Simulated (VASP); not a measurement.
# Ti6Ge (P4/mmm) in VASP: a series of runs, part 2 of 2

VASP 6.6.1.

## (4) Relaxation of cell and atoms, PBE

This run uses another cell than the first one, of 16.93 Å³/atom.

File INCAR:

```
ALGO     = Normal         # electronic algorithm
EDIFF    = 1E-6           # SCF threshold, eV
EDIFFG   = -0.08          # ionic threshold
ENCUT    = 600            # plane-wave cutoff, eV
GGA      = PE             # functional
IBRION   = 2              # ionic algorithm
ISIF     = 3              # what is computed and relaxed
ISMEAR   = 0              # smearing method
LASPH    = T              # aspherical terms in the spheres
LCHARG   = F              # write CHGCAR
LREAL    = F              # projectors in reciprocal space
LWAVE    = F              # write WAVECAR
NELM     = 100            # most SCF steps
NSW      = 36             # ionic steps
PREC     = Accurate       # precision mode
SIGMA    = 0.2            # smearing width, eV
```

File KPOINTS:

```
k-points
0
Gamma
  4 4 3
```

File POSCAR:

```
Ti6Ge
1.0
    4.2337360900      0.0000000000      0.0000000000
    0.0000000000      4.2337360900      0.0000000000
    0.0000000000      0.0000000000      6.6098797300
Ti Ge
6 1
Direct
    0.0000000000      0.0000000000      0.5000000000
    0.0000000000      0.0000000000      0.0000000000
    0.0000000000      0.5000000000      0.8123024200
    0.5000000000      0.0000000000      0.8123024200
    0.0000000000      0.5000000000      0.1876975800
    0.5000000000      0.0000000000      0.1876975800
    0.5000000000      0.5000000000      0.5000000000
```

Potentials or basis: VASP PAW PBE potentials, release 64 (Ti_sv, Ge_d).

Launch:

```bash
> cat potpaw_PBE.64/Ti_sv/POTCAR potpaw_PBE.64/Ge_d/POTCAR > POTCAR
> mpirun -np 1 vasp_std > vasp.out
```

OUTCAR:

```text
EDIFF = 1E-6
   EDIFFG = -0.08
   ENCUT = 600
   GGA = PE
   IBRION = 2
   ISIF = 3
   ISMEAR = 0
   LASPH = T
   LREAL = F
   NELM = 100
   NSW = 36
   PREC = Accurate

 ion  position               nearest neighbor table
   1  0.000  0.000  0.500-
   2  0.000  0.000  0.000-   3 2.45   4 2.45   5 2.45   6 2.45   3 2.45   5 2.45   4 2.45   6 2.45

   3  0.000  0.500  0.812-   2 2.45   2 2.45   5 2.48
   4  0.500  0.000  0.812-   2 2.45   2 2.45   6 2.48
   5  0.000  0.500  0.188-   2 2.45   2 2.45   3 2.48
   6  0.500  0.000  0.188-   2 2.45   2 2.45   4 2.48
   7  0.500  0.500  0.500-

  LATTYP: Found a simple tetragonal cell.
 ALAT       =     4.2337360900
 C/A-ratio  =     1.5612403772

  Lattice vectors:

 A1 = (   4.2337360900,   0.0000000000,   0.0000000000)
 A2 = (   0.0000000000,   4.2337360900,   0.0000000000)
 A3 = (   0.0000000000,   0.0000000000,   6.6098797300)

Analysis of symmetry for initial positions (statically):
=====================================================================
 Subroutine PRICEL returns:
 Original cell was already a primitive cell.

 Routine SETGRP: Setting up the symmetry group for a
 simple tetragonal supercell.

 Subroutine GETGRP returns: Found 16 space group operations
 (whereof 16 operations were pure point group operations)
 out of a pool of 16 trial point group operations.

The static configuration has the point symmetry D_4h.

Analysis of symmetry for dynamics (positions and initial velocities):
=====================================================================
 Subroutine PRICEL returns:
 Original cell was already a primitive cell.

 Routine SETGRP: Setting up the symmetry group for a
 simple tetragonal supercell.

 Subroutine GETGRP returns: Found 16 space group operations
 (whereof 16 operations were pure point group operations)
 out of a pool of 16 trial point group operations.

The dynamic configuration has the point symmetry D_4h.

[... 103 lines left out ...]
   POTIM  = 0.5000    time-step for ionic-motion
   TEBEG  =    0.0;   TEEND  =   0.0 temperature during run
   PSTRESS=    0.0 pullay stress
   NELECT =      86.0000    total number of electrons
   NUPDOWN=      -1.0000    fix difference up-down
   EMIN   =  10.00;   EMAX   =-10.00  energy-range for DOS
   EFERMI =   0.00;   METHOD = LEGACY
   ISMEAR =     0;   SIGMA  =   0.20  broadening in eV -4-tet -1-fermi 0-gaus
   EFERMI_NEDOS =   21; number of points for ismear=-14 and -15
   IALGO  =     38    algorithm
   IMIX   =      4    mixing-type and parameters
     AMIX     =   0.40;   BMIX     =  1.00
     AMIX_MAG =   1.60;   BMIX_MAG =  1.00
  volume/ion in A,a.u.               =      16.93       114.22
  Fermi-wavevector in a.u.,A,eV,Ry     =   1.471275  2.780307 29.451864  2.164651
  Thomas-Fermi vector in A             =   2.586431
   LORBIT       =      0    0 simple, 1 ext, 2 COOP (PROOUT), +10 PAW based schemes
   GGA     = PE    functional components
   LHFCALC =     F    Hartree Fock is set to
   AEXX    =    0.0000 exact exchange contribution
   IVDW    =     0    specifies the selected vdW correction
   LEPSILON=     F    determine dielectric tensor
   LRPA    =     F    only Hartree local field effects (RPA)
 conjugate gradient relaxation of ions
 non-spin polarized calculation
 Gauss-broadening in eV      SIGMA  =   0.20
  energy-cutoff  :      600.00
  volume of cell :      118.48
 maximum number of plane-waves:      3970
 NGX is ok and might be reduce to    36

--------------------------------------- Ionic step        1  -------------------------------------------

 number of electron      85.9999983 magnetization

 Free energy of the ion-electron system (eV)
  ---------------------------------------------------
  ext. energy  EPLUGINS =         0.00000000
  ---------------------------------------------------
  free energy    TOTEN  =       -49.70633307 eV

  energy without entropy =      -49.52590855  energy(sigma->0) =      -49.61612081

------------------------ aborting loop because EDIFF is reached ----------------------------------------

  FORCE on cell =-STRESS in cart. coord.  units (eV):
  Direction    XX          YY          ZZ          XY          YZ          ZX
  --------------------------------------------------------------------------------------
  -------------------------------------------------------------------------------------
  Total        5.6627833      5.6627833      4.8781907      0.0000000      0.0000000     -0.0000000
  in kB       76.5771854     76.5771854     65.9672273      0.0000000      0.0000000     -0.0000000
  external PRESSURE =      73.0405327 kB  Pullay stress =       0.0000000 kB
[... 233 lines left out ...]
--------------------------------------- Ionic step        7  -------------------------------------------

 number of electron      86.0000035 magnetization

 Free energy of the ion-electron system (eV)
  ---------------------------------------------------
  ext. energy  EPLUGINS =         0.00000000
  ---------------------------------------------------
  free energy    TOTEN  =       -51.01245358 eV

  energy without entropy =      -50.80408872  energy(sigma->0) =      -50.90827115

 E-fermi :   7.9304     XC(G=0): -11.3785

 val. band max:        7.9202463459   @ k =   0.5000   0.2500   0.3333
 cond. band min:       7.9593873259   @ k =   0.5000   0.2500   0.3333
 fundamental gap:      0.0391409800
 Fermi energy:         7.9303835799

 k-point     1 :       0.0000    0.0000    0.0000
  band No.  band energies     occupation
      1     -48.7509      2.00000
      2     -48.6533      2.00000
      3     -48.6329      2.00000
      4     -48.6273      2.00000
      5     -48.6088      2.00000
      6     -47.8535      2.00000
[... 671 lines left out ...]
  FREE ENERGIE OF THE ION-ELECTRON SYSTEM (eV)
  ---------------------------------------------------
  free  energy   TOTEN  =       -51.0124535846 eV

  energy  without entropy=      -50.8040887233  energy(sigma->0) =      -50.90827115

 reached required accuracy - stopping structural energy minimisation
```

CONTCAR:

```text
Ti6Ge
   1.00000000000000
     4.3338447126958828   -0.0000000000000000   -0.0000000000000000
    -0.0000000000000000    4.3338447126958828   -0.0000000000000000
     0.0000000000000000    0.0000000000000000    6.5404671384068553
  Ti              Ge
     6     1
Direct
     0.0000000000000000    1.0000000000000000    0.5000000000000000
     0.0000000000000000    1.0000000000000000    0.0000000000000000
     0.0000000000000000    0.5000000000000000    0.7744427687018807
     0.5000000000000000    1.0000000000000000    0.7744427687018807
     1.0000000000000000    0.5000000000000000    0.2255572312981193
     0.5000000000000000    1.0000000000000000    0.2255572312981193
     0.5000000000000000    0.5000000000000000    0.5000000000000000

  0.00000000E+00  0.00000000E+00  0.00000000E+00
  0.00000000E+00  0.00000000E+00  0.00000000E+00
  0.00000000E+00  0.00000000E+00  0.00000000E+00
  0.00000000E+00  0.00000000E+00  0.00000000E+00
  0.00000000E+00  0.00000000E+00  0.00000000E+00
  0.00000000E+00  0.00000000E+00  0.00000000E+00
  0.00000000E+00  0.00000000E+00  0.00000000E+00
```

Wall time 6.2 min (1 thread of AMD EPYC 9R45 (Zen 5), shared host); peak memory 0.26 GiB.

What came out:

```
Free energy                           : -51.0125 eV
Relaxed volume                        : 17.55 Å³/atom
Relaxed cell                          : a = 4.334 Å, b = 4.334 Å, c = 6.540 Å, α = 90.00°, β = 90.00°, γ = 90.00°
Space group after relaxing (to 0.1 Å) : P4/mmm (No. 123)
Energy gained by relaxing             : 186.6 meV/atom
Ionic steps                           : 7
Pressure after relaxing               : 0.0 GPa
Largest force after relaxing          : 0.027 eV/Å
Band gap on the k mesh                : zero (bands 43 and 44 overlap by 0.48 eV)
```

Forces in eV/Å, atoms in the order of the input:
```
Ti   0.000  0.000  0.000
Ti   0.000  0.000  0.000
Ti   0.000  0.000 -0.027
Ti   0.000  0.000 -0.027
Ti   0.000  0.000  0.027
Ti   0.000  0.000  0.027
Ge   0.000  0.000  0.000
```

The path:
```csv
step,energy change (eV),largest force (eV/Å),pressure (GPa),volume (Å³)
1,0.0000,2.6815,7.30,118.48
2,-0.8773,0.8136,-5.74,132.21
3,-0.8794,0.8863,-5.19,131.38
4,-1.2543,0.4199,-1.04,124.19
5,-1.2926,0.1704,1.30,121.20
6,-1.2926,0.1878,1.18,121.40
7,-1.3061,0.0274,-0.04,122.84
```

Final structure:
```
Ti Ge
1.0
     4.33384    0.00000    0.00000
     0.00000    4.33384    0.00000
     0.00000    0.00000    6.54047
Ti Ge
6 1
Direct
  0.00000 0.00000 0.50000
  0.00000 0.00000 0.00000
  0.00000 0.50000 0.77444
  0.50000 0.00000 0.77444
  0.00000 0.50000 0.22556
  0.50000 0.00000 0.22556
  0.50000 0.50000 0.50000
```

Levels at points of the mesh, in eV from the Fermi level:
| k point | band 40 | band 41 | band 42 | band 43 | band 44 | band 45 | band 46 | band 47 |
| --- | --- | --- | --- | --- | --- | --- | --- | --- |
| (0.00, 0.00, 0.00) | -0.50 | -0.50 | -0.33 | 0.25 | 0.32 | 0.32 | 0.69 | 0.69 |
| (0.50, 0.00, 0.00) | -0.74 | -0.46 | -0.38 | -0.14 | 0.08 | 0.24 | 0.49 | 0.70 |
| (0.50, 0.50, 0.00) | -0.34 | -0.34 | 0.42 | 0.42 | 0.52 | 0.91 | 0.91 | 1.02 |

Caveat: the k points lie up to 0.36 Å⁻¹ apart in the final cell.

## (5) The runs side by side

```csv
task,cell,k mesh,cutoff (eV),smearing,second try,gap on the mesh (eV),pressure (GPa),relaxed volume (Å³/atom),largest force (eV/Å)
single point,"a = 4.278, b = 4.278, c = 6.689 Å, 7 atoms, atomic positions A",8 × 8 × 6,620,gaussian 0.1 eV,not_converged,none,-0.2,-,0.01
relaxation of cell and atoms,"relaxed from a = 5.604, b = 5.604, c = 4.040 Å, 7 atoms, atomic positions B",3 × 3 × 4,600,gaussian 0.2 eV,-,none,0.0,18.61,0.07
relaxation of cell and atoms,"relaxed from a = 4.234, b = 4.234, c = 6.610 Å, 7 atoms, atomic positions C",4 × 4 × 3,600,gaussian 0.2 eV,-,none,0.0,17.55,0.03
```

Alike in all rows: level PBE; potentials or basis VASP PAW PBE potentials, release 64 (Ti_sv, Ge_d); no spin polarisation.

Caveats: some runs use coarse meshes; a cell axis changed by over 15 % at a fixed basis, so the end point is rough (at least some runs); the relaxation stopped at a loose force limit of 0.08 eV/Å, so its end isn't a converged minimum (at least some runs).

Absolute energies hang on the potentials; compare differences alone.

The gap in the log of VASP goes by the Fermi energy; the results here count the filled bands.